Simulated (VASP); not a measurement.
# Ga2AsP (R3m) in VASP: notebook, part 2 of 2

VASP 6.6.1.

### 3 Single point, r2SCAN

This run uses another cell than the first one, of 21.47 Å³/atom.

POSCAR reads:

```
Ga2AsP
1.0
    1.9649262550      1.1344507022      6.4199621271
   -1.9649262550      1.1344507022      6.4199621271
    0.0000000000     -2.2689014045      6.4199621271
Ga P As
2 1 1
Direct
    0.9976105071      0.9976105071      0.9976105071
    0.5024625811      0.5024625811      0.5024625811
    0.6250506702      0.6250506702      0.6250506702
    0.1248762316      0.1248762316      0.1248762316
```

INCAR.step1 reads:

```
SYSTEM = Ga2AsP
ALGO = Normal
EDIFF = 1E-4
ENCUT = 520
GGA = PE
ISMEAR = -1
LASPH = .True.
LCHARG = .False.
LREAL = .False.
LWAVE = .True.
NBANDS = 26
NELM = 60
PREC = Accurate
SIGMA = 0.02
```

INCAR.step2 reads:

```
SYSTEM = Ga2AsP
ALGO = Normal
EDIFF = 1E-6
ENCUT = 520
ISIF = 2
ISMEAR = -1
ISTART = 1
LASPH = .True.
LCHARG = .False.
LMIXTAU = .True.
LREAL = .False.
LWAVE = .False.
METAGGA = R2SCAN
NBANDS = 26
NELM = 60
PREC = Accurate
SIGMA = 0.02
```

KPOINTS reads:

```
k-points
0
Gamma
  8 8 8
  0 0 0
```

Potentials or basis: VASP PAW PBE potentials, release 64 (Ga_d, P, As).

Command:

```bash
$ cat potpaw_PBE.64/Ga_d/POTCAR potpaw_PBE.64/P/POTCAR potpaw_PBE.64/As/POTCAR > POTCAR
$ cp INCAR.step1 INCAR
$ mpirun -np 1 vasp_std > vasp.out
$ cp INCAR.step2 INCAR
$ mpirun -np 1 vasp_std > vasp.out
```

OUTCAR:

```text
SYSTEM = Ga2AsP
   EDIFF = 1E-6
   ENCUT = 520
   ISIF = 2
   ISMEAR = -1
   ISTART = 1
   LASPH = .True.
   LREAL = .False.
   METAGGA = R2SCAN
   NELM = 60
   PREC = Accurate

 ion  position               nearest neighbor table
   1  0.998  0.998  0.998-   3 2.39   3 2.39   3 2.39   4 2.45
   2  0.502  0.502  0.502-   3 2.36   4 2.42   4 2.42   4 2.42
   3  0.625  0.625  0.625-   2 2.36   1 2.39   1 2.39   1 2.39
   4  0.125  0.125  0.125-   2 2.42   2 2.42   2 2.42   1 2.45

  LATTYP: Found a trigonal (rhomboedric) cell.
 ALAT       =     6.8090988608
 COS(alpha) =     0.8334505405

  Lattice vectors:

 A1 = (   1.9649262550,   1.1344507022,   6.4199621271)
 A2 = (  -1.9649262550,   1.1344507022,   6.4199621271)
 A3 = (   0.0000000000,  -2.2689014045,   6.4199621271)

Analysis of symmetry for initial positions (statically):
=====================================================================
 Subroutine PRICEL returns:
 Original cell was already a primitive cell.

 Routine SETGRP: Setting up the symmetry group for a
 trigonal (rhombohedral) supercell.

 Subroutine GETGRP returns: Found  6 space group operations
 (whereof  6 operations were pure point group operations)
 out of a pool of 12 trial point group operations.

The static configuration has the point symmetry C_3v.

Analysis of symmetry for dynamics (positions and initial velocities):
=====================================================================
 Subroutine PRICEL returns:
 Original cell was already a primitive cell.

 Routine SETGRP: Setting up the symmetry group for a
 trigonal (rhombohedral) supercell.

 Subroutine GETGRP returns: Found  6 space group operations
 (whereof  6 operations were pure point group operations)
 out of a pool of 12 trial point group operations.

The dynamic configuration has the point symmetry C_3v.

 Subroutine INISYM returns: Found  6 space group operations
[... 112 lines left out ...]
   NELECT =      36.0000    total number of electrons
   NUPDOWN=      -1.0000    fix difference up-down
   EMIN   =  10.00;   EMAX   =-10.00  energy-range for DOS
   EFERMI =   0.00;   METHOD = LEGACY
   ISMEAR =    -1;   SIGMA  =   0.02  broadening in eV -4-tet -1-fermi 0-gaus
   EFERMI_NEDOS =   21; number of points for ismear=-14 and -15
   IALGO  =     38    algorithm
   IMIX   =      4    mixing-type and parameters
     AMIX     =   0.40;   BMIX     =  1.00
     AMIX_MAG =   1.60;   BMIX_MAG =  1.00
  volume/ion in A,a.u.               =      21.47       144.86
  Fermi-wavevector in a.u.,A,eV,Ry     =   1.225285  2.315453 20.426745  1.501323
  Thomas-Fermi vector in A             =   2.360329
   LORBIT       =      0    0 simple, 1 ext, 2 COOP (PROOUT), +10 PAW based schemes
   METAGGA = R2SCAN    functional components
   LHFCALC =     F    Hartree Fock is set to
   AEXX    =    0.0000 exact exchange contribution
   IVDW    =     0    specifies the selected vdW correction
   LEPSILON=     F    determine dielectric tensor
   LRPA    =     F    only Hartree local field effects (RPA)
 non-spin polarized calculation
  energy-cutoff  :      520.00
  volume of cell :       85.86
 maximum number of plane-waves:      2346
 NGX is ok and might be reduce to    54
   NGX = 25   NGY = 25   NGZ = 25

 number of electron      36.0000003 magnetization

 Free energy of the ion-electron system (eV)
  ---------------------------------------------------
  ext. energy  EPLUGINS =         0.00000000
  ---------------------------------------------------
  free energy    TOTEN  =       -48.47895286 eV

  energy without entropy =      -48.47895286  energy(sigma->0) =      -48.47895286

 E-fermi :   4.5704     XC(G=0): -10.3852

 val. band max:        4.1130675653   @ k =   0.0000   0.0000   0.0000
 cond. band min:       5.5580105165   @ k =   0.0000   0.0000   0.0000
 fundamental gap:      1.4449429512
 Fermi energy:         4.5704339497

 k-point     1 :       0.0000    0.0000    0.0000
  band No.  band energies     occupation
      1     -11.2235      2.00000
      2     -11.1539      2.00000
      3     -11.1539      2.00000
      4     -11.0716      2.00000
      5     -11.0716      2.00000
      6     -11.0506      2.00000
[... 685 lines left out ...]
     25      10.7841      0.00000
     26      11.4204      0.00000

 [... further k-points ...]
[... 5 lines left out ...]
  --------------------------------------------------------------------------------------
  -------------------------------------------------------------------------------------
  Total        0.0164055      0.0164055      0.0103954     -0.0000000     -0.0000000     -0.0000000
  in kB        0.3061154      0.3061154      0.1939710     -0.0000000     -0.0000000     -0.0000000
  external PRESSURE =       0.2687339 kB  Pullay stress =       0.0000000 kB

 VOLUME and BASIS-vectors are now :
 -----------------------------------------------------------------------------
  energy-cutoff  :      520.00
  volume of cell :       85.86
      direct lattice vectors                 reciprocal lattice vectors
     1.964926255  1.134450702  6.419962127     0.254462476  0.146913979  0.051921386
    -1.964926255  1.134450702  6.419962127    -0.254462476  0.146913979  0.051921386
     0.000000000 -2.268901405  6.419962127     0.000000000 -0.293827958  0.051921386

 POSITION                                       TOTAL-FORCE (eV/Angst)
 -----------------------------------------------------------------------------------
      0.00000     -0.00000     19.21387         0.000000      0.000000     -0.008187
      0.00000     -0.00000      9.67737         0.000000     -0.000000      0.008159
      0.00000     -0.00000     12.03840         0.000000     -0.000000      0.002010
      0.00000     -0.00000      2.40510         0.000000      0.000000     -0.001982
 -----------------------------------------------------------------------------------
    total drift:                                0.000000      0.000000     -0.007209

  FREE ENERGIE OF THE ION-ELECTRON SYSTEM (eV)
  ---------------------------------------------------
  free  energy   TOTEN  =       -48.4789528551 eV

  energy  without entropy=      -48.4789528551  energy(sigma->0) =      -48.47895286
```

Wall time 14 min (1 thread of Intel Xeon 6975P-C (Granite Rapids), shared host); peak memory 0.54 GiB.

Results:

- Free energy: -48.4790 eV
- Pressure: 0.0 GPa
- Largest force: 0.008 eV/Å
- Band gap on the k mesh: 1.44 eV

Forces in eV/Å, atoms in the order of the input:
```
Ga   0.000  0.000 -0.008
Ga   0.000  0.000  0.008
P    0.000  0.000  0.002
As   0.000  0.000 -0.002
```

Levels at points of the mesh, in eV from the valence-band top:
```csv
k point,band 16,band 17,band 18,band 19,band 20,band 21
"(0.00, 0.00, 0.00)",-0.11,0.00,0.00,1.44,1.67,3.98
"(0.50, 0.00, 0.00)",-3.34,-2.43,-1.96,2.32,2.80,5.08
"(0.50, 0.50, 0.00)",-2.88,-1.26,-1.22,1.54,1.74,1.98
"(0.50, 0.50, 0.50)",-1.09,-0.47,-0.47,1.84,2.33,4.68
```

Caveat: the PAW data sets were made with another functional, which shifts forces and pressure a little. A k mesh can miss the band edges.

### 4 Relaxation of cell and atoms, PBEsol

This run uses another cell than the first one, of 22.24 Å³/atom.

INCAR reads:

```
SYSTEM = Ga2AsP
ALGO = Normal ; EDIFF = 1E-6
EDIFFG = -0.005 ; ENCUT = 600
GGA = PS ; IBRION = 2
ISIF = 3 ; ISMEAR = -1
LASPH = .True. ; LCHARG = .False.
LREAL = .False. ; LWAVE = .False.
NELM = 100 ; NSW = 80
PREC = Accurate ; SIGMA = 0.02
```

KPOINTS is that of step 3.

POSCAR reads:

```
Ga2AsP
1.0
    1.9882516181      1.1479176069      6.4966398902
   -1.9882516181      1.1479176069      6.4966398902
    0.0000000000     -2.2958352139      6.4966398902
Ga P As
2 1 1
Direct
    0.9974592833      0.9974592833      0.9974592833
    0.5026222681      0.5026222681      0.5026222681
    0.6250563575      0.6250563575      0.6250563575
    0.1248620811      0.1248620811      0.1248620811
```

Command:

```bash
$ cat potpaw_PBE.64/Ga_d/POTCAR potpaw_PBE.64/P/POTCAR potpaw_PBE.64/As/POTCAR > POTCAR
$ mpirun -np 1 vasp_std > vasp.out
```

It took 15 min on 1 thread of Intel Xeon 6975P-C (Granite Rapids), shared host; peak memory 0.54 GiB.

Results (log left out):

```
Free energy                           : -18.9726 eV
Relaxed volume                        : 21.37 Å³/atom
Relaxed cell                          : a = 6.799 Å, b = 6.799 Å, c = 6.799 Å, α = 33.54°, β = 33.54°, γ = 33.54°
Space group after relaxing (to 0.1 Å) : R3m (No. 160)
Energy gained by relaxing             : 8.1 meV/atom
Ionic steps                           : 9
Pressure after relaxing               : 0.0 GPa
Largest force after relaxing          : 0.005 eV/Å
Band gap on the k mesh                : 0.95 eV
```

Forces on the atoms (eV/Å):
```
Ga   0.000  0.000 -0.001
Ga   0.000  0.000  0.001
P    0.000  0.000  0.005
As   0.000  0.000 -0.005
```

The path:
```csv
step,energy change (eV),largest force (eV/Å),pressure (GPa),volume (Å³)
1,0.0000,0.0164,-2.84,88.97
2,-0.0262,0.0383,1.48,83.98
3,-0.0324,0.0216,-0.10,85.45
4,-0.0323,0.0226,0.14,85.36
5,-0.0323,0.0066,-0.14,85.57
6,-0.0324,0.0157,0.08,85.45
7,-0.0324,0.0116,-0.10,85.50
8,-0.0324,0.0135,-0.02,85.48
9,-0.0324,0.0048,0.02,85.47
```

Final structure:
```yaml
crystal:
  lattice:
    - [1.96189, 1.13270, 6.41028]
    - [-1.96189, 1.13270, 6.41028]
    - [0.00000, -2.26540, 6.41028]
  atoms:
    - { symbol: Ga, position: [0.99745, 0.99745, 0.99745] }
    - { symbol: Ga, position: [0.50262, 0.50262, 0.50262] }
    - { symbol: P, position: [0.62510, 0.62510, 0.62510] }
    - { symbol: As, position: [0.12483, 0.12483, 0.12483] }
```

Levels at points of the mesh, in eV from the valence-band top:
```tsv
k point	band 16	band 17	band 18	band 19	band 20	band 21
(0.00, 0.00, 0.00)	-0.11	0.00	0.00	0.95	1.20	3.61
(0.50, 0.00, 0.00)	-3.32	-2.39	-1.91	1.91	2.39	4.63
(0.50, 0.50, 0.00)	-2.82	-1.23	-1.19	1.11	1.32	1.59
(0.50, 0.50, 0.50)	-1.08	-0.46	-0.46	1.39	1.89	4.28
```

Caveat: the PAW data sets were made with another functional, which shifts forces and pressure a little. A k mesh can miss the band edges.

### 5 The runs side by side

```tsv
task	level	cell	cutoff (eV)	gap on the mesh (eV)	pressure (GPa)	largest force (eV/Å)
single point	PBEsol	a = 6.796 Å, angles 33.5°, 4 atoms	520	0.96	0.1	0.02
single point	r2SCAN	a = 6.809 Å, angles 33.5°, 4 atoms	520	1.44	0.0	0.01
relaxation of cell and atoms	PBEsol	relaxed from a = 6.890 Å, angles 33.5°, 4 atoms	600	0.95	0.0	-
```

Alike in all rows: potentials or basis VASP PAW PBE potentials, release 64 (Ga_d, P, As); no spin polarisation; k mesh 8 × 8 × 8; smearing fermi-dirac 0.02 eV.

Caveats: the PAW data sets were made with another functional, which shifts forces and pressure a little.

Total energies depend on the potentials used, so only differences within one code and one set of settings carry meaning.
